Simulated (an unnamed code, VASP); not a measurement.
## One calculation of MgW, two programs

File INCAR:

```
PREC = Accurate ; ENCUT = 600
EDIFF = 1E-6 ; ISMEAR = -1
SIGMA = 0.1 ; LREAL = F
LASPH = T ; NELM = 120
ALGO = Normal ; ISIF = 2
LWAVE = F ; LCHARG = F
GGA = PE ; NBANDS = 15
GGA_COMPAT = F
```

KPOINTS

```
regular mesh
0
Gamma
  6 6 6
```

File POSCAR:

```
MgW
1.0
    3.1803650000      0.0000000000      0.0000000000
    0.0000000000      3.1803650000      0.0000000000
    0.0000000000      0.0000000000      3.1803650000
Mg W
1 1
Direct
    0.0000000000      0.0000000000      0.0000000000
    0.5000000000      0.5000000000      0.5000000000
```

Input for the unnamed code:

```yaml
crystal:
  lattice:
    - [3.180365, 0.0, 0.0]
    - [0.0, 3.180365, 0.0]
    - [0.0, 0.0, 3.180365]
  atoms:
    - { symbol: Mg, position: [0.0, 0.0, 0.0] }
    - { symbol: W, position: [0.5, 0.5, 0.5] }
  symmetry: { tolerance: 0.0003 }
kpoints:
  mp_grid: { grid: [6, 6, 6], shift: [0, 0, 0] }
magnetization:
  spin_polarized: false
scf:
  occupations: { method: fermi_dirac }
hamiltonian:
  pseudopotentials: { kind: paw }
  xc: pbe
basis:
  ecutwfc: 420
output:
  forces: true
  stress: true
  eigenvalues: true
```

Alike in both runs: task single point; functional PBE; k mesh 6 × 6 × 6; no spin polarisation.

|  | VASP | unnamed code |
| --- | --- | --- |
| version | VASP 6.6.1 | unnamed code |
| potentials or method | VASP PAW PBE potentials, release 64 (Mg, W_sv), cutoff 600 eV | PAW plane waves |
| occupations | fermi-dirac, width 0.1 eV | fermi-dirac |
| valence electrons in the cell | 16 | 24 |

```tsv
	VASP	unnamed code	unnamed code less VASP
gap on the k mesh at the Fermi level (eV)	none	none	-
pressure (GPa)	8.6	8.4	-0.17
```

A gap of «none» marks a metal or a gap that the smearing closes. VASP's potentials hold 16 valence electrons a cell and the unnamed code's 24, so a difference there can come from the potentials and not from the codes.

Neither program's run includes spin-orbit coupling.

Run times:

- unnamed code: 0.77 s of wall time on 1 thread of an Arm Neoverse V2, started by `dft run input.yaml --threads 1 --pin off --max-ram 2560MiB --backend cpu --events-out ev --progress --plain --runs-dir out`.

Each time is that of a single run on a shared host, so it is rough. A time includes anything else that the run computed. The unnamed code was a development build.
